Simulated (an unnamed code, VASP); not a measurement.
K2BRu2 in VASP and in the unnamed code

```
CELL_PARAMETERS angstrom
4.20432 0.00000 0.00000
0.00000 4.20432 0.00000
0.00000 0.00000 5.97451
ATOMIC_POSITIONS crystal
K 0.50000 0.00000 0.01258
K 0.00000 0.50000 0.01258
B 0.00000 0.00000 0.92694
Ru 0.50000 0.00000 0.46633
Ru 0.00000 0.50000 0.46633
```

Alike in both runs: task relaxation of cell and atoms; functional PBE; k mesh 4 × 4 × 4; occupations gaussian, width 0.1 eV; no spin polarisation.

|  | VASP | unnamed code |
| --- | --- | --- |
| version | VASP 6.6.1 | unnamed code |
| potentials or method | VASP PAW PBE potentials, release 64 (K_sv, B, Ru_pv) | scalar-relativistic, plane waves, PAW |
| plane-wave cutoff (eV) | 600 | 420 |
| valence electrons in the cell | 49 | 53 |

VASP gave:

```
gap on the k mesh at the Fermi level, each at its own relaxed structure (eV)  : none
relaxed volume (Å³/atom)                                                      : 20.33
relaxed length of the cell vector where the two differ most in proportion (Å) : 4.090
```

Task: Which values does the unnamed code return?

Result: gap on the k mesh at the Fermi level, each at its own relaxed structure (eV): none; relaxed volume (Å³/atom): 20.26; relaxed length of the cell vector where the two differ most in proportion (Å): 4.085.

A gap of «none» marks a metal or a gap that the smearing closes. VASP's potentials hold 49 valence electrons a cell and the unnamed code's 53, so a difference there can come from the potentials and not from the codes.

The k mesh is coarse, so the values compare programs but aren't converged.

Run times:

|  | VASP | unnamed code |
| --- | --- | --- |
| wall time | not given | 136 s |
| run on | 1 core | 1 thread |
| processor | AMD EPYC 7R13 (Zen 3) | Arm Neoverse N1 |
| launch command | `mpirun -np 1 vasp_std > vasp.out` | `dft run input.yaml --threads 1 --pin off --max-ram 2560MiB --backend cpu --events-out ev --progress --plain --runs-dir out` |

Each time is that of a single run on a shared host, so it is rough. The unnamed code's time covers its whole relaxation, of 13 steps. The unnamed code was a development build.
